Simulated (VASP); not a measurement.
# Ca4Sc3BiB4O16 (Pm) in VASP: single point with PBE

Aim: the single point of Ca4Sc3BiB4O16 with PBE.

Program: VASP 6.6.1. These are calculated values, not measurements. Logs are shortened: lines on timing, memory, paths and dates and some standing lists are left out, and cuts for length are marked.

## (1) The cell of the first run

The structure is monoclinic, space group Pm (No. 6). Conventional cell: a = 9.432 Å, b = 3.364 Å, c = 10.283 Å, α = 90.00°, β = 90.00°, γ = 90.00°. Ca (site symmetry m) has 7 O at 2.27 to 2.71 Å and 1 B at 2.92 Å within 3.0 Å. Ca (site symmetry m) has 6 O at 2.24 to 2.34 Å within 3.0 Å. Within 3.0 Å of Ca (site symmetry m) lie 7 O at 2.26 to 2.74 Å and 1 B at 3.00 Å. Ca (site symmetry m) has 7 O at 2.26 to 2.54 Å and 1 B at 2.85 Å within 3.0 Å. Within 2.7 Å of Sc (site symmetry m) lie 6 O at 2.06 to 2.23 Å. Sc (site symmetry m) has 6 O at 2.04 to 2.25 Å within 2.7 Å. Within 2.7 Å of Sc (site symmetry m) lie 7 O at 2.06 to 2.41 Å and 1 B at 2.69 Å. Bi (site symmetry m) has 7 O at 2.25 to 2.73 Å and 1 B at 2.95 Å within 3.0 Å.

## (2) Single point, PBE

INCAR

```
PREC = Accurate
ENCUT = 520
EDIFF = 1E-6
ISMEAR = -1
SIGMA = 0.02
LREAL = Auto
LASPH = T
NELM = 100
ALGO = Normal
ISIF = 2
LWAVE = F
LCHARG = F
GGA = PE
NBANDS = 118
```

KPOINTS

```
Automatic mesh
0
Gamma
  2 6 3
```

POSCAR

```
Ca4Sc3BiB4O16
1.0
   10.2830000000      0.0000000000      0.0000000000
    0.0000000000      3.3636000000      0.0000000000
    0.0000000000      0.0000000000      9.4320000000
Ca Sc Bi B O
4 3 1 4 16
Direct
    0.5861809755      0.7500000000      0.8434432996
    0.9168169071      0.2500000000      0.3303863959
    0.0900215047      0.7500000000      0.6624022539
    0.4082988028      0.2500000000      0.1500841114
    0.3807893930      0.2500000000      0.5794719697
    0.1056132836      0.7500000000      0.0750009263
    0.8963702100      0.2500000000      0.9121847885
    0.6066979160      0.7500000000      0.4162664528
    0.3019222306      0.2500000000      0.8709576205
    0.1953888324      0.7500000000      0.3660077029
    0.8076898433      0.2500000000      0.6436681459
    0.7068538417      0.7500000000      0.1232036418
    0.4910795455      0.7500000000      0.6258783150
    0.9954912313      0.2500000000      0.1090472872
    0.0099223389      0.7500000000      0.8857823915
    0.4653967343      0.2500000000      0.3819129868
    0.2396732023      0.2500000000      0.7405947604
    0.2577770170      0.7500000000      0.2361780921
    0.7313016049      0.2500000000      0.7632084235
    0.7803432036      0.7500000000      0.2451076539
    0.2612216358      0.7500000000      0.4947369081
    0.2307480732      0.2500000000      0.9950254536
    0.7675121008      0.7500000000     -0.0069147363
    0.7582286636      0.2500000000      0.5083772668
    0.4353161744      0.2500000000      0.8829339393
    0.0613975884      0.7500000000      0.3736146312
    0.9406706976      0.2500000000      0.6616660701
    0.5712764475      0.7500000000      0.1297732477
```

Potentials or basis: VASP PAW PBE potentials, release 64 (Ca_sv, Sc_sv, Bi_d, B, O).

Started as:

```console
$ cat potpaw_PBE.64/Ca_sv/POTCAR potpaw_PBE.64/Sc_sv/POTCAR potpaw_PBE.64/Bi_d/POTCAR potpaw_PBE.64/B/POTCAR potpaw_PBE.64/O/POTCAR > POTCAR
$ mpirun -np 1 vasp_std > vasp.out
```

OUTCAR:

```text
PREC = Accurate
   ENCUT = 520
   EDIFF = 1E-6
   ISMEAR = -1
   LREAL = Auto
   LASPH = T
   NELM = 100
   ISIF = 2
   GGA = PE

 ion  position               nearest neighbor table
   1  0.586  0.750  0.843-  13 2.27  25 2.32  25 2.32  23 2.34  19 2.37  19 2.37
   2  0.917  0.250  0.330-  14 2.24  26 2.28  26 2.28  20 2.33  20 2.33  24 2.34
   3  0.090  0.750  0.662-  15 2.26  27 2.28  27 2.28  21 2.37  17 2.40  17 2.40
   4  0.408  0.250  0.150-  16 2.26  22 2.34  28 2.38  28 2.38  18 2.43  18 2.43  25 2.54
   5  0.381  0.250  0.579-  16 2.06  13 2.08  13 2.08  17 2.10  21 2.23  21 2.23   8 3.25   8 3.25

   6  0.106  0.750  0.075-  15 2.04  14 2.05  14 2.05  18 2.18  22 2.25  22 2.25   7 3.13   7 3.13

   7  0.896  0.250  0.912-  15 2.06  15 2.06  14 2.12  19 2.20  23 2.27  23 2.27  27 2.41  11 2.69
                             6 3.13   6 3.13
   8  0.607  0.750  0.416-  16 2.25  16 2.25  13 2.31  20 2.41  24 2.45  24 2.45  28 2.73  12 2.95
                             5 3.25   5 3.25
   9  0.302  0.250  0.871-  25 1.38  22 1.38  17 1.39
  10  0.195  0.750  0.366-  26 1.38  18 1.38  21 1.39
  11  0.808  0.250  0.644-  24 1.37  19 1.37  27 1.38   7 2.69
  12  0.707  0.750  0.123-  20 1.38  23 1.38  28 1.40   8 2.95
  13  0.491  0.750  0.626-   5 2.08   5 2.08   1 2.27   8 2.31
  14  0.995  0.250  0.109-   6 2.05   6 2.05   7 2.12   2 2.24
  15  0.010  0.750  0.886-   6 2.04   7 2.06   7 2.06   3 2.26
  16  0.465  0.250  0.382-   5 2.06   8 2.25   8 2.25   4 2.26
  17  0.240  0.250  0.741-   9 1.39   5 2.10   3 2.40   3 2.40
  18  0.258  0.750  0.236-  10 1.38   6 2.18   4 2.43   4 2.43
  19  0.731  0.250  0.763-  11 1.37   7 2.20   1 2.37   1 2.37
  20  0.780  0.750  0.245-  12 1.38   2 2.33   2 2.33   8 2.41
  21  0.261  0.750  0.495-  10 1.39   5 2.23   5 2.23   3 2.37
  22  0.231  0.250  0.995-   9 1.38   6 2.25   6 2.25   4 2.34
  23  0.768  0.750  0.993-  12 1.38   7 2.27   7 2.27   1 2.34
  24  0.758  0.250  0.508-  11 1.37   2 2.34   8 2.45   8 2.45
  25  0.435  0.250  0.883-   9 1.38   1 2.32   1 2.32   4 2.54
  26  0.061  0.750  0.374-  10 1.38   2 2.28   2 2.28
  27  0.941  0.250  0.662-  11 1.38   3 2.28   3 2.28   7 2.41
  28  0.571  0.750  0.130-  12 1.40   4 2.38   4 2.38   8 2.73

  LATTYP: Found a simple orthorhombic cell.
 ALAT       =     3.3636000000
 B/A-ratio  =     2.8041384231
 C/A-ratio  =     3.0571411583

  Lattice vectors:

 A1 = (   0.0000000000,   3.3636000000,   0.0000000000)
 A2 = (   0.0000000000,   0.0000000000,   9.4320000000)
 A3 = (  10.2830000000,   0.0000000000,   0.0000000000)

Analysis of symmetry for initial positions (statically):
=====================================================================
 Subroutine PRICEL returns:
 Original cell was already a primitive cell.

 Routine SETGRP: Setting up the symmetry group for a
 simple orthorhombic supercell.

 Subroutine GETGRP returns: Found  2 space group operations
 (whereof  1 operations were pure point group operations)
 out of a pool of  8 trial point group operations.

The static configuration has the point symmetry C_1 .
 The point group associated with its full space group is C_1h.

Analysis of symmetry for dynamics (positions and initial velocities):
=====================================================================
 Subroutine PRICEL returns:
 Original cell was already a primitive cell.

 Routine SETGRP: Setting up the symmetry group for a
 simple orthorhombic supercell.

 Subroutine GETGRP returns: Found  2 space group operations
 (whereof  1 operations were pure point group operations)
 out of a pool of  8 trial point group operations.

The dynamic configuration has the point symmetry C_1 .
 The point group associated with its full space group is C_1h.

 Subroutine INISYM returns: Found  2 space group operations
 (whereof  1 operations are pure point group operations),
 and found     1 'primitive' translations

----------------------------------------------------------------------------------------

                                     Primitive cell

  volume of cell :     326.2331

  direct lattice vectors                    reciprocal lattice vectors
    10.283000000  0.000000000  0.000000000     0.097247885  0.000000000  0.000000000
     0.000000000  3.363600000  0.000000000     0.000000000  0.297300511  0.000000000
     0.000000000  0.000000000  9.432000000     0.000000000  0.000000000  0.106022053

  length of vectors
    10.283000000  3.363600000  9.432000000     0.097247885  0.297300511  0.106022053

  position of ions in fractional coordinates (direct lattice)
     0.586180975  0.750000000  0.843443300
     0.916816907  0.250000000  0.330386396
     0.090021505  0.750000000  0.662402254
     0.408298803  0.250000000  0.150084111
     0.380789393  0.250000000  0.579471970
     0.105613284  0.750000000  0.075000926
[... 20 lines left out ...]
     0.940670698  0.250000000  0.661666070
     0.571276447  0.750000000  0.129773248

  ion indices of the primitive-cell ions
   primitive index   ion index
                 1           1
                 2           2
                 3           3
                 4           4
                 5           5
                 6           6
[... 20 lines left out ...]
                27          27
                28          28

----------------------------------------------------------------------------------------

 KPOINTS: Automatic mesh

Automatic generation of k-mesh.
 Grid dimensions read from file:
 generate k-points for:    2    6    3

 Generating k-lattice:

  Cartesian coordinates                     Fractional coordinates (reciprocal lattice)
     0.048623942  0.000000000  0.000000000     0.500000000  0.000000000  0.000000000
     0.000000000  0.049550085  0.000000000     0.000000000  0.166666667  0.000000000
     0.000000000  0.000000000  0.035340684     0.000000000  0.000000000  0.333333333

  Length of vectors
     0.048623942  0.049550085  0.035340684

  Shift w.r.t. Gamma in fractional coordinates (k-lattice)
     0.000000000  0.000000000  0.000000000

 Subroutine IBZKPT returns following result:
 ===========================================

 Found     16 irreducible k-points:

 Following reciprocal coordinates:
            Coordinates               Weight
  0.000000  0.000000  0.000000      1.000000
  0.500000  0.000000  0.000000      1.000000
  0.000000  0.166667  0.000000      2.000000
  0.500000  0.166667  0.000000      2.000000
  0.000000  0.333333  0.000000      2.000000
  0.500000  0.333333  0.000000      2.000000
[... 8 lines left out ...]
  0.000000  0.500000  0.333333      2.000000
  0.500000  0.500000  0.333333      2.000000
   k-points           NKPTS =     16   k-points in BZ     NKDIM =     16   number of bands    NBANDS=    118
   number of dos      NEDOS =    301   number of ions     NIONS =     28
   total plane-waves  NPLWV = 156800
   dimension x,y,z NGX =    80 NGY =   28 NGZ =   70
   dimension x,y,z NGXF=   160 NGYF=   56 NGZF=  140
   ions per type =               4   3   1   4  16
   NGX,Y,Z   is equivalent  to a cutoff of  12.93, 13.84, 12.34 a.u.
   NGXF,Y,Z  is equivalent  to a cutoff of  25.87, 27.68, 24.68 a.u.
 SYSTEM =  unknown system
   PREC   = accura    normal or accurate (medium, high low for compatibility)
   ISTART =      0    job   : 0-new  1-cont  2-samecut
   ICHARG =      2    charge: 1-file 2-atom 10-const
   ISPIN  =      1    spin polarized calculation?
   LNONCOLLINEAR =      F non collinear calculations
   LSORBIT =      F    spin-orbit coupling
   LASPH  =      T    aspherical Exc in radial PAW
   ENCUT  =  520.0 eV  38.22 Ry    6.18 a.u.  19.12  6.25 17.54*2*pi/ulx,y,z
   NELM   =    100;   NELMIN=  2; NELMDL= -5     # of ELM steps
   EDIFF  = 0.1E-05   stopping-criterion for ELM
   LREAL  =      T    real-space projection
   EDIFFG = 0.1E-04   stopping-criterion for IOM
   NSW    =      0    number of steps for IOM
   IBRION =     -1    ionic relax: 0-MD 1-quasi-New 2-CG
   NFREE  =      0    steps in history (QN), initial steepest desc. (CG)
   ISIF   =      2    stress and relaxation
   ISYM   =      2    0-nonsym 1-usesym 2-fastsym
   POTIM  = 0.5000    time-step for ionic-motion
   TEBEG  =    0.0;   TEEND  =   0.0 temperature during run
   PSTRESS=    0.0 pullay stress
   NELECT =     196.0000    total number of electrons
   NUPDOWN=      -1.0000    fix difference up-down
   EMIN   =  10.00;   EMAX   =-10.00  energy-range for DOS
   EFERMI =   0.00;   METHOD = LEGACY
   ISMEAR =    -1;   SIGMA  =   0.02  broadening in eV -4-tet -1-fermi 0-gaus
   EFERMI_NEDOS =   21; number of points for ismear=-14 and -15
   IALGO  =     38    algorithm
   IMIX   =      4    mixing-type and parameters
     AMIX     =   0.40;   BMIX     =  1.00
     AMIX_MAG =   1.60;   BMIX_MAG =  1.00
  volume/ion in A,a.u.               =      11.65        78.63
  Fermi-wavevector in a.u.,A,eV,Ry     =   1.381394  2.610456 25.963305  1.908249
  Thomas-Fermi vector in A             =   2.506182
   LORBIT       =      0    0 simple, 1 ext, 2 COOP (PROOUT), +10 PAW based schemes
   GGA     = PE    functional components
   LHFCALC =     F    Hartree Fock is set to
   AEXX    =    0.0000 exact exchange contribution
   IVDW    =     0    specifies the selected vdW correction
   LEPSILON=     F    determine dielectric tensor
   LRPA    =     F    only Hartree local field effects (RPA)
 non-spin polarized calculation
  energy-cutoff  :      520.00
  volume of cell :      326.23
 maximum number of plane-waves:      8826
 NGX is ok and might be reduce to    80

 number of electron     195.9999990 magnetization

 Free energy of the ion-electron system (eV)
  ---------------------------------------------------
  ext. energy  EPLUGINS =         0.00000000
  ---------------------------------------------------
  free energy    TOTEN  =      -216.75542925 eV

  energy without entropy =     -216.75542925  energy(sigma->0) =     -216.75542925

 E-fermi :   3.8509     XC(G=0): -10.5135

 val. band max:        3.2267797885   @ k =   0.5000   0.1667   0.0000
 cond. band min:       6.8317825377   @ k =   0.0000   0.0000   0.3333
 fundamental gap:      3.6050027492
 Fermi energy:         3.8508685016

 k-point     1 :       0.0000    0.0000    0.0000
  band No.  band energies     occupation
      1     -44.6930      2.00000
      2     -44.6052      2.00000
      3     -44.5126      2.00000
      4     -35.0047      2.00000
      5     -34.8305      2.00000
      6     -34.7284      2.00000
[... 102 lines left out ...]
    109       8.4202      0.00000
    110       8.5890      0.00000

 k-point     2 :       0.5000    0.0000    0.0000
  band No.  band energies     occupation
      1     -44.6930      2.00000
      2     -44.6052      2.00000
      3     -44.5126      2.00000
      4     -35.0047      2.00000
      5     -34.8305      2.00000
      6     -34.7284      2.00000
[... 1574 lines left out ...]
 k-point    16 :       0.5000    0.5000    0.3333
  band No.  band energies     occupation
      1     -44.6739      2.00000
      2     -44.5812      2.00000
      3     -44.4982      2.00000
      4     -34.9678      2.00000
      5     -34.7905      2.00000
      6     -34.6895      2.00000
[... 102 lines left out ...]
    109       8.5180      0.00000
    110       9.0096      0.00000
 [bands above 110 left out]

------------------------ aborting loop because EDIFF is reached ----------------------------------------

  FORCE on cell =-STRESS in cart. coord.  units (eV):
  Direction    XX          YY          ZZ          XY          YZ          ZX
  --------------------------------------------------------------------------------------
  -------------------------------------------------------------------------------------
  Total       16.1970916     15.9200949     15.9101240      0.0000000      0.0000000     -0.7849184
  in kB       79.5462389     78.1858681     78.1368995      0.0000000      0.0000000     -3.8548466
  external PRESSURE =      78.6230022 kB  Pullay stress =       0.0000000 kB

 VOLUME and BASIS-vectors are now :
 -----------------------------------------------------------------------------
  energy-cutoff  :      520.00
  volume of cell :      326.23
      direct lattice vectors                 reciprocal lattice vectors
    10.283000000  0.000000000  0.000000000     0.097247885  0.000000000  0.000000000
     0.000000000  3.363600000  0.000000000     0.000000000  0.297300511  0.000000000
     0.000000000  0.000000000  9.432000000     0.000000000  0.000000000  0.106022053

 POSITION                                       TOTAL-FORCE (eV/Angst)
 -----------------------------------------------------------------------------------
      6.02770      2.52270      7.95536         0.007440      0.000000      0.023209
      9.42763      0.84090      3.11620        -0.017262      0.000000      0.024735
      0.92569      2.52270      6.24778         0.026218      0.000000     -0.020664
      4.19854      0.84090      1.41559         0.002415      0.000000     -0.009703
      3.91566      0.84090      5.46558        -0.045823      0.000000      0.021982
      1.08602      2.52270      0.70741         0.069549      0.000000      0.032070
[... 20 lines left out ...]
      9.67292      0.84090      6.24083         0.025863      0.000000     -0.004723
      5.87444      2.52270      1.22402        -0.052405      0.000000      0.007123
 -----------------------------------------------------------------------------------
    total drift:                                0.006123     -0.000000     -0.007845

  FREE ENERGIE OF THE ION-ELECTRON SYSTEM (eV)
  ---------------------------------------------------
  free  energy   TOTEN  =      -216.7554292471 eV

  energy  without entropy=     -216.7554292471  energy(sigma->0) =     -216.75542925
```

Wall time 40 min (1 thread of Oxide Virtual Turin-like, shared host); peak memory 0.62 GiB.

Results:

| Property | Result |
| --- | --- |
| Free energy | -216.7554 eV |
| Pressure | 7.9 GPa |
| Largest force | 0.077 eV/Å |
| Band gap on the k mesh | 3.60 eV (least direct gap 3.66 eV) |

Forces in eV/Å, atoms in the order of the input:
```
Ca   0.007  0.000  0.023
Ca  -0.017  0.000  0.025
Ca   0.026  0.000 -0.021
Ca   0.002  0.000 -0.010
Sc  -0.046  0.000  0.022
Sc   0.070  0.000  0.032
Sc  -0.060  0.000 -0.015
Bi   0.026  0.000  0.003
B   -0.016  0.000 -0.004
B    0.030  0.000  0.002
B   -0.002  0.000 -0.006
B    0.006  0.000 -0.010
O    0.056  0.000  0.002
O   -0.033  0.000  0.041
O    0.032  0.000 -0.052
O    0.006  0.000 -0.039
O   -0.046  0.000 -0.017
O    0.045  0.000 -0.029
O   -0.052  0.000  0.022
O    0.019  0.000  0.041
O    0.019  0.000  0.018
O   -0.035  0.000  0.026
O    0.023  0.000 -0.029
O   -0.044  0.000 -0.047
O    0.045  0.000 -0.001
O   -0.035  0.000  0.019
O    0.026  0.000 -0.005
O   -0.052  0.000  0.007
```

Caveat: the cell stands under pressure; spin-orbit coupling is left out, which moves the levels of the heavy elements.
